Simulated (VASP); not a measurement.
# Al36O (a cell with a defect) in VASP: single point with PBE

Aim: the single point of Al36O (a cell with a defect) with PBE.

All numbers are computed with VASP 6.6.1; they aren't measurements. Logs are shortened: lines on timing, memory, paths and dates and some standing lists are left out, and cuts for length are marked.

**1. The cell of the first run**

The cell holds a defect, 37 atoms: a = 8.568 Å, b = 8.568 Å, c = 11.424 Å, α = 60.00°, β = 60.00°, γ = 60.00°.

**2. Single point, PBE**

File INCAR:

```
  ALGO = Normal
  EDIFF = 1E-6
  ENCUT = 520
  GGA = PE
  GGA_COMPAT = False
  ISIF = 2
  ISMEAR = 1
  LASPH = True
  LCHARG = False
  LREAL = Auto
  LWAVE = False
  NBANDS = 81
  NELM = 120
  PREC = Accurate
  SIGMA = 0.1
```

File KPOINTS:

```
k-points
0
Gamma
  1 1 1
```

File POSCAR:

```
Al36O
1.0
    0.0000000000      6.0583944000      6.0583944000
    6.0583944000      0.0000000000      6.0583944000
    8.0778592000      8.0778592000      0.0000000000
Al O
36 1
Direct
   -0.0011601455     -0.0030764883      0.0013928602
    0.0090147150      0.0074370822      0.2414702304
    0.0007505841     -0.0006203951      0.4993832655
   -0.0024017567     -0.0039059180      0.7532034596
    0.0033326159      0.3251495941      0.0033360626
    0.0060633537      0.3313037700      0.2432855163
   -0.0033427734      0.3322060552      0.5028204728
    0.0013838621      0.3270008338      0.7534678621
   -0.0009479532      0.6662541612      0.0050778074
    0.0054596676      0.6727937365      0.2399337787
   -0.0006307269      0.6694282633      0.4949090421
   -0.0057808995      0.6666462524      0.7576430240
    0.3269321211      0.0014845792      0.0033093165
    0.3328565176      0.0044180715      0.2433576714
    0.3337981676     -0.0048493779      0.5026737113
    0.3286697400     -0.0003049510      0.7534315067
    0.3370228047      0.3354715470     -0.0017712611
    0.3381792823      0.3367546394      0.2400315196
    0.3281599930      0.3266750269      0.4947637480
    0.3246489445      0.3230323112      0.7698138338
    0.3259091977      0.6648601808      0.0037543824
    0.3356051118      0.6659098572      0.2438352230
    0.3311339580      0.6839285771      0.4906768121
    0.3317575800      0.6670401057      0.7544220432
    0.6679151367     -0.0025111895      0.0050702070
    0.6745010868      0.0038705283      0.2398374479
    0.6710076180     -0.0021060010      0.4948259602
    0.6680511886     -0.0071977379      0.7576044079
    0.6663943840      0.3243029255      0.0038715592
    0.6673692180      0.3341778033      0.2437705325
    0.6855297495      0.3298414299      0.4904376880
    0.6684647767      0.3302250749      0.7544921873
    0.6658364729      0.6642697829      0.0068020848
    0.6712637142      0.6698053055      0.2459568077
    0.6717657947      0.6702503460      0.4940234218
    0.6673271418      0.6656973734      0.7536992050
    0.4158052910      0.4141493133      0.5669449989
```

Potentials or basis: VASP PAW PBE potentials, release 64 (Al, O).

The run is started by

```sh
> cat potpaw_PBE.64/Al/POTCAR potpaw_PBE.64/O/POTCAR > POTCAR
> mpirun -np 1 vasp_gam > vasp.out
```

OUTCAR:

```text
EDIFF = 1E-6
   ENCUT = 520
   GGA = PE
   ISIF = 2
   ISMEAR = 1
   LASPH = True
   LREAL = Auto
   NELM = 120
   PREC = Accurate

 ion  position               nearest neighbor table
   1  0.999  0.997  0.001-  10 2.75  26 2.75   9 2.81  25 2.81  21 2.82  29 2.83  16 2.83   8 2.83
                             2 2.83  13 2.84   5 2.84   4 2.84
   2  0.009  0.007  0.241-   5 2.72  13 2.72  14 2.77   6 2.77   1 2.83  22 2.86  30 2.86   3 2.88
                            26 2.89  10 2.89  27 2.90  11 2.90
   3  0.001  0.999  0.499-  31 2.77  23 2.77   7 2.85  15 2.85  27 2.86  11 2.86   4 2.87   2 2.88
                             6 2.89  14 2.89  28 2.90  12 2.90
   4  0.998  0.996  0.753-  12 2.81  28 2.81  24 2.84  32 2.84   1 2.84  25 2.85   9 2.85   8 2.85
                            16 2.85   7 2.87  15 2.87   3 2.87
   5  0.003  0.325  0.003-  20 2.71   2 2.72  13 2.77   6 2.78  30 2.81   1 2.84   8 2.85  12 2.87
                            17 2.88  29 2.89  33 2.90   9 2.91
   6  0.006  0.331  0.243-   2 2.77   5 2.78  31 2.79   9 2.80  14 2.80  17 2.82  18 2.85  34 2.88
                             3 2.89  30 2.89  10 2.90   7 2.93
   7  0.997  0.332  0.503-  31 2.75  19 2.77  35 2.84  32 2.84   3 2.85  11 2.86   8 2.86   4 2.87
                            15 2.89   6 2.93  10 2.96  18 2.96
   8  0.001  0.327  0.753-  16 2.80   1 2.83  32 2.83  20 2.85   4 2.85   5 2.85   7 2.86  29 2.87
                            19 2.88  36 2.88  12 2.90  11 2.94
   9  0.999  0.666  0.005-  10 2.74  34 2.78  21 2.79   6 2.80   1 2.81  25 2.84  12 2.85   4 2.85
[... 40 lines left out ...]
                             5 2.89  36 2.89  21 2.92  33 2.93
  30  0.667  0.334  0.244-  33 2.77  29 2.79   5 2.81  26 2.82  18 2.83  22 2.84   2 2.86  27 2.87
                            31 2.88   6 2.89  19 2.89  34 2.91
  31  0.686  0.330  0.490-  37 1.89   7 2.75   3 2.77   6 2.79  34 2.85  35 2.88  30 2.88  27 2.88
                            32 2.95  28 2.97  23 3.04  19 3.05  20 3.14
  32  0.668  0.330  0.754-  17 2.81  29 2.82   8 2.83   4 2.84   7 2.84  25 2.86  36 2.86  28 2.88
                            24 2.89  20 2.89  35 2.94  31 2.95
  33  0.666  0.664  0.007-  30 2.77  22 2.77  34 2.78  12 2.83  28 2.83   9 2.85  25 2.85  36 2.88
                            13 2.90   5 2.90  29 2.93  21 2.93
  34  0.671  0.670  0.246-  33 2.78  25 2.78   9 2.78  35 2.84  26 2.84  10 2.84  31 2.85  23 2.86
                            14 2.88   6 2.88  22 2.90  30 2.91
  35  0.672  0.670  0.494-  11 2.81  27 2.81  34 2.84  15 2.84   7 2.84  31 2.88  23 2.88  10 2.88
                            26 2.88  36 2.93  24 2.94  32 2.94
  36  0.667  0.666  0.754-  12 2.83  28 2.83  32 2.86  24 2.87  33 2.88  16 2.88   8 2.88  21 2.89
                            29 2.89  11 2.90  27 2.90  35 2.93
  37  0.416  0.414  0.567-  31 1.89  23 1.89  20 1.89  19 1.90

  LATTYP: Found a base centered monoclinic cell.
 ALAT       =    14.8399749405
 B/A-ratio  =     0.5773502692
 C/A-ratio  =     0.7698003589
 COS(beta)  =    -0.5773502692

  Lattice vectors:

 A1 = (   0.0000000000,  -6.0583944000,  -6.0583944000)
 A2 = (  -6.0583944000,   0.0000000000,  -6.0583944000)
 A3 = (   8.0778592000,   8.0778592000,   0.0000000000)

Analysis of symmetry for initial positions (statically):
=====================================================================
 Subroutine PRICEL returns:
 Original cell was already a primitive cell.

 Routine SETGRP: Setting up the symmetry group for a
 base centered monoclinic supercell.

 Subroutine GETGRP returns: Found  1 space group operations
 (whereof  1 operations were pure point group operations)
 out of a pool of  4 trial point group operations.

The static configuration has the point symmetry C_1 .

Analysis of symmetry for dynamics (positions and initial velocities):
=====================================================================
 Subroutine PRICEL returns:
 Original cell was already a primitive cell.

 Routine SETGRP: Setting up the symmetry group for a
 base centered monoclinic supercell.

 Subroutine GETGRP returns: Found  1 space group operations
 (whereof  1 operations were pure point group operations)
 out of a pool of  4 trial point group operations.

The dynamic configuration has the point symmetry C_1 .

 Subroutine INISYM returns: Found  1 space group operations
 (whereof  1 operations are pure point group operations),
 and found     1 'primitive' translations

----------------------------------------------------------------------------------------

                                     Primitive cell

  volume of cell :     592.9818

  direct lattice vectors                    reciprocal lattice vectors
     0.000000000  6.058394400  6.058394400    -0.082530117  0.082530117  0.082530117
     6.058394400  0.000000000  6.058394400     0.082530117 -0.082530117  0.082530117
     8.077859200  8.077859200  0.000000000     0.061897588  0.061897588 -0.061897588

  length of vectors
     8.567863527  8.567863527 11.423818036     0.142946356  0.142946356  0.107209767

  position of ions in fractional coordinates (direct lattice)
     0.998839854  0.996923512  0.001392860
     0.009014715  0.007437082  0.241470230
     0.000750584  0.999379605  0.499383266
     0.997598243  0.996094082  0.753203460
     0.003332616  0.325149594  0.003336063
     0.006063354  0.331303770  0.243285516
[... 29 lines left out ...]
     0.667327142  0.665697373  0.753699205
     0.415805291  0.414149313  0.566944999

  ion indices of the primitive-cell ions
   primitive index   ion index
                 1           1
                 2           2
                 3           3
                 4           4
                 5           5
                 6           6
[... 29 lines left out ...]
                36          36
                37          37

----------------------------------------------------------------------------------------

 KPOINTS: k-points

Automatic generation of k-mesh.
 Grid dimensions read from file:
 generate k-points for:    1    1    1

 Generating k-lattice:

  Cartesian coordinates                     Fractional coordinates (reciprocal lattice)
    -0.082530117  0.082530117  0.082530117     1.000000000  0.000000000  0.000000000
     0.082530117 -0.082530117  0.082530117     0.000000000  1.000000000  0.000000000
     0.061897588  0.061897588 -0.061897588     0.000000000  0.000000000  1.000000000

  Length of vectors
     0.142946356  0.142946356  0.107209767

  Shift w.r.t. Gamma in fractional coordinates (k-lattice)
     0.000000000  0.000000000  0.000000000

 Subroutine IBZKPT returns following result:
 ===========================================

 Found      1 irreducible k-points:

 Following reciprocal coordinates:
            Coordinates               Weight
  0.000000  0.000000  0.000000      1.000000
   k-points           NKPTS =      1   k-points in BZ     NKDIM =      1   number of bands    NBANDS=     81
   number of dos      NEDOS =    301   number of ions     NIONS =     37
   total plane-waves  NPLWV = 368640
   dimension x,y,z NGX =    64 NGY =   64 NGZ =   90
   dimension x,y,z NGXF=   128 NGYF=  128 NGZF=  180
   ions per type =              36   1
   NGX,Y,Z   is equivalent  to a cutoff of  12.42, 12.42, 13.10 a.u.
   NGXF,Y,Z  is equivalent  to a cutoff of  24.84, 24.84, 26.19 a.u.
 SYSTEM =  unknown system
   PREC   = accura    normal or accurate (medium, high low for compatibility)
   ISTART =      0    job   : 0-new  1-cont  2-samecut
   ICHARG =      2    charge: 1-file 2-atom 10-const
   ISPIN  =      1    spin polarized calculation?
   LNONCOLLINEAR =      F non collinear calculations
   LSORBIT =      F    spin-orbit coupling
   LASPH  =      T    aspherical Exc in radial PAW
   ENCUT  =  520.0 eV  38.22 Ry    6.18 a.u.  15.93 15.93 21.24*2*pi/ulx,y,z
   NELM   =    120;   NELMIN=  2; NELMDL= -5     # of ELM steps
   EDIFF  = 0.1E-05   stopping-criterion for ELM
   LREAL  =      T    real-space projection
   EDIFFG = 0.1E-04   stopping-criterion for IOM
   NSW    =      0    number of steps for IOM
   IBRION =     -1    ionic relax: 0-MD 1-quasi-New 2-CG
   NFREE  =      0    steps in history (QN), initial steepest desc. (CG)
   ISIF   =      2    stress and relaxation
   ISYM   =      2    0-nonsym 1-usesym 2-fastsym
   POTIM  = 0.5000    time-step for ionic-motion
   TEBEG  =    0.0;   TEEND  =   0.0 temperature during run
   PSTRESS=    0.0 pullay stress
   NELECT =     114.0000    total number of electrons
   NUPDOWN=      -1.0000    fix difference up-down
   EMIN   =  10.00;   EMAX   =-10.00  energy-range for DOS
   EFERMI =   0.00;   METHOD = LEGACY
   ISMEAR =     1;   SIGMA  =   0.10  broadening in eV -4-tet -1-fermi 0-gaus
   EFERMI_NEDOS =   21; number of points for ismear=-14 and -15
   IALGO  =     38    algorithm
   IMIX   =      4    mixing-type and parameters
     AMIX     =   0.40;   BMIX     =  1.00
     AMIX_MAG =   1.60;   BMIX_MAG =  1.00
  volume/ion in A,a.u.               =      16.03       108.15
  Fermi-wavevector in a.u.,A,eV,Ry     =   0.944850  1.785507 12.146474  0.892741
  Thomas-Fermi vector in A             =   2.072694
   LORBIT       =      0    0 simple, 1 ext, 2 COOP (PROOUT), +10 PAW based schemes
   GGA     = PE    functional components
   LHFCALC =     F    Hartree Fock is set to
   AEXX    =    0.0000 exact exchange contribution
   IVDW    =     0    specifies the selected vdW correction
   LEPSILON=     F    determine dielectric tensor
   LRPA    =     F    only Hartree local field effects (RPA)
 non-spin polarized calculation
 Methfessel and Paxton  Order N= 1 SIGMA  =   0.10
  energy-cutoff  :      520.00
  volume of cell :      592.98
 maximum number of plane-waves:      7995
 NGX is ok and might be reduce to    64

 number of electron     114.0000001 magnetization

 Free energy of the ion-electron system (eV)
  ---------------------------------------------------
  ext. energy  EPLUGINS =         0.00000000
  ---------------------------------------------------
  free energy    TOTEN  =      -140.05565460 eV

  energy without entropy =     -140.06150239  energy(sigma->0) =     -140.05760386

 E-fermi :   8.1616     XC(G=0): -10.2543

 val. band max:        8.0773808898   @ k =   0.0000   0.0000   0.0000
 cond. band min:       8.4700622909   @ k =   0.0000   0.0000   0.0000
 fundamental gap:      0.3926814011
 Fermi energy:         8.1615967145

 k-point     1 :       0.0000    0.0000    0.0000
  band No.  band energies     occupation
      1     -13.2864      2.00000
      2      -2.9552      2.00000
      3      -1.5409      2.00000
      4      -1.2531      2.00000
      5      -0.8661      2.00000
      6      -0.7479      2.00000
[... 61 lines left out ...]
     68       9.2675     -0.00000
     69       9.5047     -0.00000
 [bands above 69 left out]

------------------------ aborting loop because EDIFF is reached ----------------------------------------

  FORCE on cell =-STRESS in cart. coord.  units (eV):
  Direction    XX          YY          ZZ          XY          YZ          ZX
  --------------------------------------------------------------------------------------
  -------------------------------------------------------------------------------------
  Total        8.3401146      8.3404542     -4.4727406    -31.0630534     32.1751238     32.1956050
  in kB       22.5341531     22.5350708    -12.0848964    -83.9292546     86.9339573     86.9892954
  external PRESSURE =      10.9947758 kB  Pullay stress =       0.0000000 kB

 VOLUME and BASIS-vectors are now :
 -----------------------------------------------------------------------------
  energy-cutoff  :      520.00
  volume of cell :      592.98
      direct lattice vectors                 reciprocal lattice vectors
     0.000000000  6.058394400  6.058394400    -0.082530117  0.082530117  0.082530117
     6.058394400  0.000000000  6.058394400     0.082530117 -0.082530117  0.082530117
     8.077859200  8.077859200  0.000000000     0.061897588  0.061897588 -0.061897588

 POSITION                                       TOTAL-FORCE (eV/Angst)
 -----------------------------------------------------------------------------------
      6.05101      6.06262     12.09112         0.010924      0.002974      0.003896
      1.99562      2.00518      0.09967        -0.005079     -0.003873     -0.003502
     10.08858      4.03850      6.05918         0.002057      0.004012     -0.006385
     12.11900     12.12812     12.07857        -0.006600     -0.004941     -0.002668
      1.99683      0.04714      1.99007         0.011800     -0.007155     -0.008681
      3.97240      2.00196      2.04390         0.005211     -0.003215      0.002290
[... 29 lines left out ...]
     10.12133     10.13121      8.07599        -0.002067      0.001321     -0.002204
      7.08878      7.09881      5.02819         0.018978      0.014351      0.011575
 -----------------------------------------------------------------------------------
    total drift:                               -0.000950     -0.005873      0.010575

  FREE ENERGIE OF THE ION-ELECTRON SYSTEM (eV)
  ---------------------------------------------------
  free  energy   TOTEN  =      -140.0556546012 eV

  energy  without entropy=     -140.0615023924  energy(sigma->0) =     -140.05760386
```

Wall time 3.4 min (1 thread of Intel Xeon (Emerald Rapids), shared host); peak memory 0.65 GiB.

Results:

- Free energy: -140.0557 eV
- Pressure: 1.1 GPa
- Largest force: 0.026 eV/Å

Forces in eV/Å, atoms in the order of the input:
```
Al   0.011  0.003  0.004
Al  -0.005 -0.004 -0.004
Al   0.002  0.004 -0.006
Al  -0.007 -0.005 -0.003
Al   0.012 -0.007 -0.009
Al   0.005 -0.003  0.002
Al   0.006 -0.003 -0.001
Al   0.004 -0.008 -0.001
Al  -0.006  0.006 -0.008
Al   0.000  0.000 -0.003
Al  -0.001 -0.004  0.005
Al   0.001  0.005  0.002
Al  -0.002  0.011 -0.002
Al  -0.002  0.003  0.005
Al   0.002  0.006  0.000
Al  -0.008 -0.001  0.003
Al  -0.002  0.004 -0.001
Al  -0.002  0.002 -0.005
Al  -0.013 -0.011 -0.015
Al   0.000  0.000  0.011
Al   0.005  0.013  0.006
Al   0.000 -0.003  0.002
Al  -0.010 -0.012  0.003
Al   0.001 -0.004  0.000
Al   0.006 -0.009 -0.007
Al   0.004 -0.001 -0.008
Al  -0.003 -0.003  0.004
Al   0.003  0.006  0.001
Al   0.008  0.003  0.011
Al  -0.006  0.003  0.003
Al  -0.011 -0.006  0.000
Al  -0.004  0.003  0.000
Al  -0.002  0.001 -0.002
Al   0.002  0.001  0.001
Al  -0.005 -0.005  0.003
Al  -0.002  0.001 -0.002
O    0.019  0.014  0.012
```

Levels at points of the mesh, in eV from the Fermi level:
```
           k point  band 53  band 54  band 55  band 56  band 57  band 58  band 59  band 60  band 61  band 62
(0.00, 0.00, 0.00)    -0.85    -0.81    -0.63    -0.56    -0.08     0.31     0.36     0.39     0.44     0.45
```

Caveat: the k points lie up to 0.90 Å⁻¹ apart, too coarse for converged energies, forces and pressures.
